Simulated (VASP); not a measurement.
# GaAs (I-4m2) in VASP: single point with HSE06

Aim: the single point of GaAs with HSE06.

All numbers are computed with VASP 6.6.1; they aren't measurements. Logs are shortened: lines on timing, memory, paths and dates and some standing lists are left out, and cuts for length are marked.

## Step 1: The cell of the first run

The structure is tetragonal, space group I-4m2 (No. 119). The conventional cell has a = 4.007 Å, b = 4.007 Å, c = 5.599 Å, α = 90.00°, β = 90.00°, γ = 90.00°. Within 3.2 Å of Ga (site symmetry -4m2) lie 4 As at 2.44 Å. Within 3.2 Å of As (site symmetry -4m2) lie 4 Ga at 2.44 Å.

## Step 2: Single point, HSE06 (uniaxial z strain -1.2%)

Contents of POSCAR:

```
GaAs
1.0
    0.0000000000      2.8330850947      2.7996546906
    2.8330850947      0.0000000000      2.7996546906
    2.8330850947      2.8330850947      0.0000000000
Ga As
1 1
Direct
    0.0000000000      0.0000000000      0.0000000000
    0.2500000000      0.2500000000      0.2500000000
```

Contents of INCAR.step1:

```
PREC = Accurate
ENCUT = 520
EDIFF = 1E-5
ISMEAR = 0
SIGMA = 0.01
LREAL = F
LASPH = T
NELM = 80
ALGO = Normal
ISIF = 2
LWAVE = T
GGA = PE
NBANDS = 16
```

Contents of INCAR.step2:

```
PREC = Accurate
ENCUT = 520
EDIFF = 1E-6
ISMEAR = 0
SIGMA = 0.01
LREAL = F
LASPH = T
NELM = 80
ALGO = Normal
ISIF = 2
LWAVE = F
LCHARG = T
GGA = PE
LHFCALC = T
HFSCREEN = 0.2079
PRECFOCK = Normal
LELF = T
LVHAR = T
ISTART = 1
NBANDS = 16
```

Contents of KPOINTS:

```
Automatic mesh
0
Gamma
  6 6 6
```

Potentials or basis: VASP PAW PBE potentials, release 64 (Ga_d, As).

The run is started by

```console
cat potpaw_PBE.64/Ga_d/POTCAR potpaw_PBE.64/As/POTCAR > POTCAR
cp INCAR.step1 INCAR
mpirun -np 1 vasp_std > vasp.out
cp INCAR.step2 INCAR
mpirun -np 1 vasp_std > vasp.out
```

OUTCAR:

```text
PREC = Accurate
   ENCUT = 520
   EDIFF = 1E-6
   ISMEAR = 0
   LREAL = F
   LASPH = T
   NELM = 80
   ISIF = 2
   GGA = PE
   LHFCALC = T
   HFSCREEN = 0.2079
   PRECFOCK = Normal
   ISTART = 1

 ion  position               nearest neighbor table
   1  0.000  0.000  0.000-   2 2.44   2 2.44   2 2.44   2 2.44
   2  0.250  0.250  0.250-   1 2.44   1 2.44   1 2.44   1 2.44

  LATTYP: Found a body centered tetragonal cell.
 ALAT       =     4.0065873643
 C/A-ratio  =     1.3975258423

  Lattice vectors:

 A1 = (   0.0000000000,  -2.8330850947,  -2.7996546906)
 A2 = (   0.0000000000,   2.8330850947,  -2.7996546906)
 A3 = (   2.8330850947,   0.0000000000,   2.7996546906)

Analysis of symmetry for initial positions (statically):
=====================================================================
 Subroutine PRICEL returns:
 Original cell was already a primitive cell.

 Routine SETGRP: Setting up the symmetry group for a
 body centered tetragonal supercell.

 Subroutine GETGRP returns: Found  8 space group operations
 (whereof  8 operations were pure point group operations)
 out of a pool of 16 trial point group operations.

The static configuration has the point symmetry D_2d.

Analysis of symmetry for dynamics (positions and initial velocities):
=====================================================================
 Subroutine PRICEL returns:
 Original cell was already a primitive cell.

 Routine SETGRP: Setting up the symmetry group for a
 body centered tetragonal supercell.

 Subroutine GETGRP returns: Found  8 space group operations
 (whereof  8 operations were pure point group operations)
 out of a pool of 16 trial point group operations.

The dynamic configuration has the point symmetry D_2d.

 Subroutine INISYM returns: Found  8 space group operations
 (whereof  8 operations are pure point group operations),
 and found     1 'primitive' translations

----------------------------------------------------------------------------------------

                                     Primitive cell

  volume of cell :      44.9421

  direct lattice vectors                    reciprocal lattice vectors
     0.000000000  2.833085095  2.799654691    -0.176486051  0.176486051  0.178593454
     2.833085095  0.000000000  2.799654691     0.176486051 -0.176486051  0.178593454
     2.833085095  2.833085095  0.000000000     0.176486051  0.176486051 -0.178593454

  length of vectors
     3.983018647  3.983018647  4.006587364     0.306904340  0.306904340  0.306904340

  position of ions in fractional coordinates (direct lattice)
     0.000000000  0.000000000  0.000000000
     0.250000000  0.250000000  0.250000000

  ion indices of the primitive-cell ions
   primitive index   ion index
                 1           1
                 2           2

----------------------------------------------------------------------------------------

 KPOINTS: Automatic mesh

Automatic generation of k-mesh.
 Grid dimensions read from file:
 generate k-points for:    6    6    6

 Generating k-lattice:

  Cartesian coordinates                     Fractional coordinates (reciprocal lattice)
    -0.029414342  0.029414342  0.029765576     0.166666667  0.000000000  0.000000000
     0.029414342 -0.029414342  0.029765576     0.000000000  0.166666667  0.000000000
     0.029414342  0.029414342 -0.029765576     0.000000000  0.000000000  0.166666667

  Length of vectors
     0.051150723  0.051150723  0.051150723

  Shift w.r.t. Gamma in fractional coordinates (k-lattice)
     0.000000000  0.000000000  0.000000000

 Subroutine IBZKPT returns following result:
 ===========================================

 Found     30 irreducible k-points:

 Following reciprocal coordinates:
            Coordinates               Weight
  0.000000  0.000000  0.000000      1.000000
  0.166667  0.000000  0.000000      8.000000
  0.333333  0.000000  0.000000      8.000000
  0.500000  0.000000  0.000000      4.000000
  0.166667  0.166667  0.000000      2.000000
  0.333333  0.166667  0.000000      8.000000
[... 16 lines left out ...]
  0.333333  0.000000  0.333333      4.000000
  0.500000  0.000000  0.333333     16.000000
 [... further k-points ...]
   k-points           NKPTS =     30   k-points in BZ     NKDIM =    216   number of bands    NBANDS=     16
   number of dos      NEDOS =    301   number of ions     NIONS =      2
   total plane-waves  NPLWV =  27000
   dimension x,y,z NGX =    30 NGY =   30 NGZ =   30
   dimension x,y,z NGXF=    60 NGYF=   60 NGZF=   60
   ions per type =               1   1
   NGX,Y,Z   is equivalent  to a cutoff of  12.52, 12.52, 12.45 a.u.
   NGXF,Y,Z  is equivalent  to a cutoff of  25.04, 25.04, 24.90 a.u.
 SYSTEM =  unknown system
   PREC   = accura    normal or accurate (medium, high low for compatibility)
   ISTART =      1    job   : 0-new  1-cont  2-samecut
   ICHARG =      0    charge: 1-file 2-atom 10-const
   ISPIN  =      1    spin polarized calculation?
   LNONCOLLINEAR =      F non collinear calculations
   LSORBIT =      F    spin-orbit coupling
   LASPH  =      T    aspherical Exc in radial PAW
   ENCUT  =  520.0 eV  38.22 Ry    6.18 a.u.   7.41  7.41  7.45*2*pi/ulx,y,z
   NELM   =     80;   NELMIN=  2; NELMDL=  0     # of ELM steps
   EDIFF  = 0.1E-05   stopping-criterion for ELM
   LREAL  =      F    real-space projection
   EDIFFG = 0.1E-04   stopping-criterion for IOM
   NSW    =      0    number of steps for IOM
   IBRION =     -1    ionic relax: 0-MD 1-quasi-New 2-CG
   NFREE  =      0    steps in history (QN), initial steepest desc. (CG)
   ISIF   =      2    stress and relaxation
   ISYM   =      3    0-nonsym 1-usesym 2-fastsym
   POTIM  = 0.5000    time-step for ionic-motion
   TEBEG  =    0.0;   TEEND  =   0.0 temperature during run
   PSTRESS=    0.0 pullay stress
   NELECT =      18.0000    total number of electrons
   NUPDOWN=      -1.0000    fix difference up-down
   EMIN   =  10.00;   EMAX   =-10.00  energy-range for DOS
   EFERMI =   0.00;   METHOD = LEGACY
   ISMEAR =     0;   SIGMA  =   0.01  broadening in eV -4-tet -1-fermi 0-gaus
   EFERMI_NEDOS =   21; number of points for ismear=-14 and -15
   IALGO  =     38    algorithm
   IMIX   =      1    mixing-type and parameters
     AMIX     =   0.40;   BMIX     =  1.00
     AMIX_MAG =   1.60;   BMIX_MAG =  1.00
  volume/ion in A,a.u.               =      22.47       151.64
  Fermi-wavevector in a.u.,A,eV,Ry     =   1.206742  2.280412 19.813161  1.456226
  Thomas-Fermi vector in A             =   2.342400
   LORBIT       =      0    0 simple, 1 ext, 2 COOP (PROOUT), +10 PAW based schemes
   GGA     = PE    functional components
   LHFCALC =     T    Hartree Fock is set to
   PRECFOCK=normal    Normal, Fast or Accurate (Low or Medium for compatibility)
   ENCUT4O =  -1.0   cutoff for four orbital integrals eV
   NKREDX  =     1    reduce k-point grid by
   NKREDY  =     1    reduce k-point grid by
   NKREDZ  =     1    reduce k-point grid by
   AEXX    =    0.2500 exact exchange contribution
   HFSCREEN=    0.2079 screening length (either q_TF or 0.3 A-1)
   HFSCREENC=   0.2079 screening length for correlation (either q_TF or 0.3 A-1)
   ENCUTFOCK=  -1.0 apply spherical cutoff to Coloumb kernel
   IVDW    =     0    specifies the selected vdW correction
   LEPSILON=     F    determine dielectric tensor
   LRPA    =     F    only Hartree local field effects (RPA)
 non-spin polarized calculation
 Gauss-broadening in eV      SIGMA  =   0.01
  energy-cutoff  :      520.00
  volume of cell :       44.94
 maximum number of plane-waves:      1243
 NGX is ok and might be reduce to    30

 number of electron      17.9999999 magnetization

 Free energy of the ion-electron system (eV)
  ---------------------------------------------------
  ext. energy  EPLUGINS =         0.00000000
  ---------------------------------------------------
  free energy    TOTEN  =        -9.84369358 eV

  energy without entropy =       -9.84369358  energy(sigma->0) =       -9.84369358

 E-fermi :   3.6646     XC(G=0):  -7.9850

 val. band max:        3.6041546365   @ k =   0.0000   0.0000   0.0000
 cond. band min:       5.0175906196   @ k =   0.0000   0.0000   0.0000
 fundamental gap:      1.4134359832
 Fermi energy:         3.6646389377

 k-point     1 :       0.0000    0.0000    0.0000
  band No.  band energies     occupation
      1     -13.8204      2.00000
      2     -13.8204      2.00000
      3     -13.8175      2.00000
      4     -13.7386      2.00000
      5     -13.7361      2.00000
      6     -10.4446      2.00000
[... 8 lines left out ...]
     15      14.5444      0.00000
     16      14.7798      0.00000

 k-point     2 :       0.1667    0.0000    0.0000
  band No.  band energies     occupation
      1     -13.8337      2.00000
      2     -13.8149      2.00000
      3     -13.8129      2.00000
      4     -13.7390      2.00000
      5     -13.7362      2.00000
      6     -10.0979      2.00000
[... 8 lines left out ...]
     15      13.5081      0.00000
     16      13.6277      0.00000

 k-point     3 :       0.3333    0.0000    0.0000
  band No.  band energies     occupation
      1     -13.8608      2.00000
      2     -13.8054      2.00000
      3     -13.8036      2.00000
      4     -13.7381      2.00000
      5     -13.7348      2.00000
      6      -9.1912      2.00000
[... 8 lines left out ...]
     15      14.2154      0.00000
     16      14.2330      0.00000

 k-point     4 :       0.5000    0.0000    0.0000
  band No.  band energies     occupation
      1     -13.8737      2.00000
      2     -13.8017      2.00000
      3     -13.8000      2.00000
      4     -13.7366      2.00000
      5     -13.7330      2.00000
      6      -8.5084      2.00000
[... 8 lines left out ...]
     15      16.5610      0.00000
     16      16.6831      0.00000
[... 324 lines left out ...]
 k-point    22 :      -0.3333    0.5000    0.1667
  band No.  band energies     occupation
      1     -13.8946      2.00000
      2     -13.7868      2.00000
      3     -13.7772      2.00000
      4     -13.7536      2.00000
      5     -13.7294      2.00000
      6      -7.6150      2.00000
[... 8 lines left out ...]
     15      17.0777      0.00000
     16      18.1218      0.00000

 k-point    23 :       0.3333    0.0000    0.3333
  band No.  band energies     occupation
      1     -13.8857      2.00000
      2     -13.7862      2.00000
      3     -13.7852      2.00000
      4     -13.7525      2.00000
      5     -13.7297      2.00000
      6      -8.7441      2.00000
[... 8 lines left out ...]
     15      16.5654      0.00000
     16      17.8919      0.00000

 k-point    24 :       0.5000    0.0000    0.3333
  band No.  band energies     occupation
      1     -13.8944      2.00000
      2     -13.7832      2.00000
      3     -13.7800      2.00000
      4     -13.7526      2.00000
      5     -13.7300      2.00000
      6      -7.9774      2.00000
[... 8 lines left out ...]
     15      17.0014      0.00000
     16      17.7792      0.00000

 [... further k-points ...]

------------------------ aborting loop because EDIFF is reached ----------------------------------------

  FORCE on cell =-STRESS in cart. coord.  units (eV):
  Direction    XX          YY          ZZ          XY          YZ          ZX
  --------------------------------------------------------------------------------------
  -------------------------------------------------------------------------------------
  Total        0.3181025      0.3181025      0.5414704      0.0000000      0.0000000      0.0000000
  in kB       11.3402861     11.3402861     19.3033019      0.0000000      0.0000000      0.0000000
  external PRESSURE =      13.9946247 kB  Pullay stress =       0.0000000 kB

 VOLUME and BASIS-vectors are now :
 -----------------------------------------------------------------------------
  energy-cutoff  :      520.00
  volume of cell :       44.94
      direct lattice vectors                 reciprocal lattice vectors
     0.000000000  2.833085095  2.799654691    -0.176486051  0.176486051  0.178593454
     2.833085095  0.000000000  2.799654691     0.176486051 -0.176486051  0.178593454
     2.833085095  2.833085095  0.000000000     0.176486051  0.176486051 -0.178593454

 POSITION                                       TOTAL-FORCE (eV/Angst)
 -----------------------------------------------------------------------------------
      0.00000      0.00000      0.00000         0.000000      0.000000     -0.000000
      1.41654      1.41654      1.39983        -0.000000     -0.000000      0.000000
 -----------------------------------------------------------------------------------
    total drift:                               -0.000001      0.000002     -0.000007

  FREE ENERGIE OF THE ION-ELECTRON SYSTEM (eV)
  ---------------------------------------------------
  free  energy   TOTEN  =        -9.8436935839 eV

  energy  without entropy=       -9.8436935839  energy(sigma->0) =       -9.84369358
```

Run time: 2.2 h. Hardware: 1 thread of Oxide Virtual Turin-like, shared host; peak memory 0.28 GiB.

Results:

```
Free energy            : -9.8437 eV
Pressure               : 1.4 GPa
Band gap on the k mesh : 1.41 eV
```

Stress tensor (GPa, compression positive):
```
1.13 0.00 0.00
0.00 1.13 0.00
0.00 0.00 1.93
```

Caveat: the cell differs from its parent crystal (uniaxial z strain -1.2%); the PAW data sets were made with another functional, which shifts forces and pressure a little. A k mesh can miss the band edges.
